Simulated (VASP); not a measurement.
# MoSe2 in VASP: further runs, part 2 of 2

VASP 6.6.1. The steps go on from the part before.

**3. Single point, PBE+D3(BJ)**

INCAR

```
  PREC = Accurate
  ENCUT = 400
  EDIFF = 1E-6
  ISMEAR = 0
  SIGMA = 0.02
  LREAL = False
  LASPH = True
  NELM = 120
  ALGO = Normal
  ISIF = 2
  LWAVE = False
  LCHARG = False
  LDIPOL = True
  IDIPOL = 3
  DIPOL = 0.5 0.5 0.500
  GGA = PE
  IVDW = 12
  NBANDS = 20
  GGA_COMPAT = False
  NELMDL = -8
```

KPOINTS

```
Automatic mesh
0
Gamma
  9 9 1
```

POSCAR

```
MoSe2
1.0
    3.1510000000      0.0000000000      0.0000000000
   -1.5755000000      2.7288460473      0.0000000000
    0.0000000000      0.0000000000     32.6832869434
Se Mo
2 1
Direct
    0.3333333333      0.6666666667      0.4496264475
    0.3333333333      0.6666666667      0.5503507108
    0.0000000000      0.0000000000      0.4999876645
```

Potentials or basis: VASP PAW PBE potentials, release 64 (Se, Mo_sv).

Started as:

```sh
cat potpaw_PBE.64/Se/POTCAR potpaw_PBE.64/Mo_sv/POTCAR > POTCAR
mpirun -np 1 vasp_std > vasp.out
```

OUTCAR:

```text
PREC = Accurate
   ENCUT = 400
   EDIFF = 1E-6
   ISMEAR = 0
   LREAL = False
   LASPH = True
   NELM = 120
   ISIF = 2
   GGA = PE
   IVDW = 12
   NELMDL = -8
 IVDW          = 12

 ion  position               nearest neighbor table
   1  0.333  0.667  0.450-   3 2.45   3 2.45   3 2.45
   2  0.333  0.667  0.550-   3 2.45   3 2.45   3 2.45
   3  0.000  0.000  0.500-   1 2.45   1 2.45   1 2.45   2 2.45   2 2.45   2 2.45

  LATTYP: Found a hexagonal cell.
 ALAT       =     3.1510000000
 C/A-ratio  =    10.3723538380

  Lattice vectors:

 A1 = (   3.1510000000,   0.0000000000,   0.0000000000)
 A2 = (  -1.5755000000,   2.7288460473,   0.0000000000)
 A3 = (   0.0000000000,   0.0000000000,  32.6832869434)

Analysis of symmetry for initial positions (statically):
=====================================================================
 Subroutine PRICEL returns:
 Original cell was already a primitive cell.

 Routine SETGRP: Setting up the symmetry group for a
 hexagonal supercell.

 Subroutine GETGRP returns: Found 12 space group operations
 (whereof  6 operations were pure point group operations)
 out of a pool of 24 trial point group operations.

The static configuration has the point symmetry C_3v.
 The point group associated with its full space group is D_3h.

Analysis of symmetry for dynamics (positions and initial velocities):
=====================================================================
 Subroutine PRICEL returns:
 Original cell was already a primitive cell.

 Routine SETGRP: Setting up the symmetry group for a
 hexagonal supercell.

 Subroutine GETGRP returns: Found 12 space group operations
 (whereof  6 operations were pure point group operations)
 out of a pool of 24 trial point group operations.

The dynamic configuration has the point symmetry C_3v.
 The point group associated with its full space group is D_3h.

 Subroutine INISYM returns: Found 12 space group operations
 (whereof  6 operations are pure point group operations),
 and found     1 'primitive' translations
[... 108 lines left out ...]
   LORBIT       =      0    0 simple, 1 ext, 2 COOP (PROOUT), +10 PAW based schemes
   GGA     = PE    functional components
   LHFCALC =     F    Hartree Fock is set to
   AEXX    =    0.0000 exact exchange contribution
   IVDW    =    12    specifies the selected vdW correction
   LEPSILON=     F    determine dielectric tensor
   LRPA    =     F    only Hartree local field effects (RPA)
 non-spin polarized calculation
 Gauss-broadening in eV      SIGMA  =   0.02
  energy-cutoff  :      400.00
  volume of cell :      281.03
 maximum number of plane-waves:      5143
 NGX is ok and might be reduce to    24
   NGX = 11   NGY = 11   NGZ =107

 dipolmoment           0.000000      0.000000      0.000000 electrons x Angstroem

 number of electron      26.0000002 magnetization

 dipolmoment           0.000000      0.000000     -0.000424 electrons x Angstroem

 Free energy of the ion-electron system (eV)
  ---------------------------------------------------
  ext. energy  EPLUGINS =         0.00000000
  ---------------------------------------------------
  free energy    TOTEN  =       -19.61160437 eV

  energy without entropy =      -19.61160437  energy(sigma->0) =      -19.61160437

 E-fermi :  -2.6481     XC(G=0):  -2.5399

 val. band max:       -2.8193534174   @ k =   0.3333   0.3333   0.0000
 cond. band min:      -1.0899051538   @ k =   0.2222   0.1111   0.0000
 fundamental gap:      1.7294482636
 Fermi energy:        -2.6481083580

 k-point     1 :       0.0000    0.0000    0.0000
  band No.  band energies     occupation
      1     -63.4456      2.00000
      2     -37.7378      2.00000
      3     -37.3886      2.00000
      4     -37.3886      2.00000
      5     -17.6846      2.00000
      6     -16.5146      2.00000
[... 265 lines left out ...]
     19       4.2365      0.00000
     20       6.3363      0.00000

------------------------ aborting loop because EDIFF is reached ----------------------------------------

 vacuum level on the upper side and lower side of the slab       (xc-potential included)        -0.110        -0.101

 Edisp (eV)   -1.14016

 E8    (eV) :    -0.5240

  FORCE on cell =-STRESS in cart. coord.  units (eV):
  Direction    XX          YY          ZZ          XY          YZ          ZX
  --------------------------------------------------------------------------------------
  -------------------------------------------------------------------------------------
  Total       5.41532     5.41532     4.87006     0.00000     0.00000     0.00000
  in kB      30.87318    30.87318    27.76462     0.00000     0.00000     0.00000
  external pressure =       29.84 kB  Pullay stress =        0.00 kB

 VOLUME and BASIS-vectors are now :
 -----------------------------------------------------------------------------
  energy-cutoff  :      400.00
  volume of cell :      281.03
      direct lattice vectors                 reciprocal lattice vectors
     3.151000000  0.000000000  0.000000000     0.317359568  0.183227632  0.000000000
    -1.575500000  2.728846047  0.000000000     0.000000000  0.366455264  0.000000000
     0.000000000  0.000000000 32.683286943     0.000000000  0.000000000  0.030596678

 POSITION                                       TOTAL-FORCE (eV/Angst)
 -----------------------------------------------------------------------------------
     -0.00000      1.81923     14.69527         0.000000     -0.000000     -1.517644
     -0.00000      1.81923     17.98727        -0.000000      0.000000      1.517644
      0.00000      0.00000     16.34124         0.000000      0.000000     -0.000000
 -----------------------------------------------------------------------------------
    total drift:                                0.000000     -0.000000     -0.049858

  FREE ENERGIE OF THE ION-ELECTRON SYSTEM (eV)
  ---------------------------------------------------
  free  energy   TOTEN  =       -20.7517621510 eV

  energy  without entropy=      -20.7517621510  energy(sigma->0) =      -20.75176215

 vacuum level on the upper side and lower side of the slab         2.352         2.362
```

OSZICAR:

```text
N       E                     dE             d eps       ncg     rms          rms(c)
DAV:   1     0.133212686779E+03    0.13321E+03   -0.11579E+04   672   0.782E+02
DAV:   2    -0.958471179052E+01   -0.14280E+03   -0.13821E+03   708   0.189E+02
DAV:   3    -0.203529905476E+02   -0.10768E+02   -0.10713E+02   660   0.475E+01
[... 17 lines left out ...]
DAV:  21    -0.196115846671E+02   -0.22912E-04   -0.71458E-07   520   0.370E-03    0.160E-03
DAV:  22    -0.196115987781E+02   -0.14111E-04   -0.39769E-07   448   0.162E-03    0.655E-04
DAV:  23    -0.196116024776E+02   -0.36995E-05   -0.90768E-08   428   0.768E-04    0.276E-04
DAV:  24    -0.196116039659E+02   -0.14883E-05   -0.33540E-08   372   0.495E-04    0.133E-04
DAV:  25    -0.196116043734E+02   -0.40749E-06   -0.67926E-09   340   0.245E-04
   1 F= -.20751762E+02 E0= -.20751762E+02  d E =-.403577E-35
```

Wall time 2.7 min (1 thread of Intel Xeon 8259CL, shared host); peak memory 0.35 GiB.

Results:

* Free energy: -20.7518 eV
* Largest force: 1.518 eV/Å
* Band gap on the k mesh: 1.73 eV (least direct gap 1.92 eV)
* Dispersion energy per atom: -0.380 eV

Forces on the atoms (eV/Å):
```
Se   0.000  0.000 -1.518
Se   0.000  0.000  1.518
Mo   0.000  0.000  0.000
```

**4. Single point, PBE+D3(BJ)**

INCAR

```
PREC     = Accurate       # precision mode
ENCUT    = 400            # plane-wave cutoff, eV
EDIFF    = 1E-6           # SCF threshold, eV
ISMEAR   = 0              # smearing method
SIGMA    = 0.02           # smearing width, eV
LREAL    = F              # projectors in reciprocal space
LASPH    = T              # aspherical terms in the spheres
NELM     = 120            # most SCF steps
ALGO     = Normal         # electronic algorithm
ISIF     = 2              # what is computed and relaxed
LWAVE    = F              # write WAVECAR
LCHARG   = F              # write CHGCAR
LDIPOL   = T            
IDIPOL   = 3            
DIPOL    = 0.5 0.5 0.500
GGA      = PE             # functional
IVDW     = 12             # dispersion correction
NBANDS   = 20             # bands
GGA_COMPAT= F            
NELMDL   = -8
```

KPOINTS

```
regular mesh
0
Gamma
  9 9 1
```

POSCAR

```
MoSe2
1.0
    3.1510000000      0.0000000000      0.0000000000
   -1.5755000000      2.7288460473      0.0000000000
    0.0000000000      0.0000000000     32.6832869434
Se Mo
2 1
Direct
    0.3333333333      0.6666666667      0.4478518402
    0.3333333333      0.6666666667      0.5521253181
    0.0000000000      0.0000000000      0.4999876323
```

Started as:

```sh
cat potpaw_PBE.64/Se/POTCAR potpaw_PBE.64/Mo_sv/POTCAR > POTCAR
mpirun -np 1 vasp_std > vasp.out
```

Run time: 2.8 min. Hardware: 1 thread of Intel Xeon 8259CL, shared host; peak memory 0.35 GiB.

It converged, with:

```yaml
Free_energy: -20.8610 eV
Largest_force: 0.396 eV/Å
Band_gap_on_the_k_mesh: 1.51 eV (least direct gap 1.99 eV)
Dispersion_energy_per_atom: -0.375 eV
```

Forces in eV/Å, atoms in the order of the input:
```
Se   0.000  0.000 -0.396
Se   0.000  0.000  0.396
Mo   0.000  0.000  0.000
```

Levels at points of the mesh, in eV from the valence-band top:
```
           k point  band 10  band 11  band 12  band 13  band 14  band 15  band 16  band 17
(0.00, 0.00, 0.00)    -1.93    -0.83    -0.83    -0.81     3.34     3.34     3.53     3.53
```

**5. The runs side by side**

```tsv
cell	gap on the mesh (eV)	largest force (eV/Å)
as given, atomic positions A	1.82	2.82
as given, atomic positions B	1.73	1.52
as given, atomic positions C	1.51	0.40
```

Alike in all rows: task single point; level PBE+D3(BJ); potentials or basis VASP PAW PBE potentials, release 64 (Se, Mo_sv); no spin polarisation; k mesh 9 × 9 × 1; cutoff (eV) 400; smearing gaussian 0.02 eV.

Total energies depend on the potentials used, so only differences within one code and one set of settings carry meaning.
